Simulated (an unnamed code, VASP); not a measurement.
Nb2Cu4Rh7Au3: VASP beside the unnamed code

```xyz
16
Lattice="-3.9811 3.8847 -3.7489 3.8859 3.8494 3.8088 3.9368 -3.9447 -3.7646" Properties=species:S:1:pos:R:3 pbc="T T T"
Cu    2.0133   -2.0021   -3.7979
Cu    0.0048    0.0728   -3.7066
Cu    1.9372   -0.0957   -1.8409
Cu   -0.0203    1.9323   -1.8868
Nb    3.8118    1.9958   -1.8450
Nb    5.8741   -0.1957   -1.8051
Rh   -0.0328    1.8597   -5.5915
Rh    1.9014    1.8407   -3.6960
Rh   -0.0854    3.8594   -3.8695
Rh   -1.9497    1.8797   -3.6006
Rh    3.8556    3.8488   -3.7693
Rh    1.9566    1.8512    0.0121
Rh    1.7779   -0.0856   -5.5773
Au    1.8641    3.8380   -1.8583
Au    3.9704    1.9512    1.8364
Au    3.7898   -0.1252   -3.7163
```

Alike in both runs: functional PBEsol; k mesh 3 × 3 × 3; occupations gaussian, width 0.1 eV; no spin polarisation.

The unnamed code relaxed the structure, and its values are those at the end. VASP's run is a single point on that final structure, the one shown.

|  | VASP | unnamed code |
| --- | --- | --- |
| version | VASP 6.6.1 | unnamed code |
| potentials or method | VASP PAW PBE potentials, release 64 (Cu, Nb_sv, Rh_pv, Au) | scalar-relativistic, plane waves, PAW |
| plane-wave cutoff (eV) | 520 | 420 |
| valence electrons in the cell | 208 | 278 |

VASP gave:

* gap on the k mesh at the Fermi level (eV): none
* pressure (GPa): 0.1
* rms of the force components (eV/Å): 0.010

Question: Which values does the unnamed code return?

Answer: gap on the k mesh at the Fermi level (eV): none; pressure (GPa): 0.1; rms of the force components (eV/Å): 0.007.

VASP's potentials were made for PBE, not for PBEsol. A gap of «none» marks a metal or a gap that the smearing closes. With one functional, cell and mesh, what is left measures potentials, basis and numerics. VASP's potentials hold 208 valence electrons a cell and the unnamed code's 278, so a difference there can come from the potentials and not from the codes.

The k mesh is coarse, so the values compare programs but aren't converged. Spin-orbit coupling is off throughout.

Time and hardware:

|  | VASP | unnamed code |
| --- | --- | --- |
| wall time | not given | 5.6 min |
| run on | 1 core | 4 threads |
| processor | AMD EPYC 9755 | Arm Neoverse N1 |
| launch command | `mpirun -np 1 vasp_std > vasp.out` | `dft run input.yaml --threads 4 --pin off --max-ram 9216MiB --backend cpu --events-out ev --progress --plain --runs-dir out` |

Each time is that of a single run on a host shared with other jobs, which can slow it. The unnamed code's time covers its whole relaxation, of 8 steps. The unnamed code was a development build. These times show the scale of the cost.
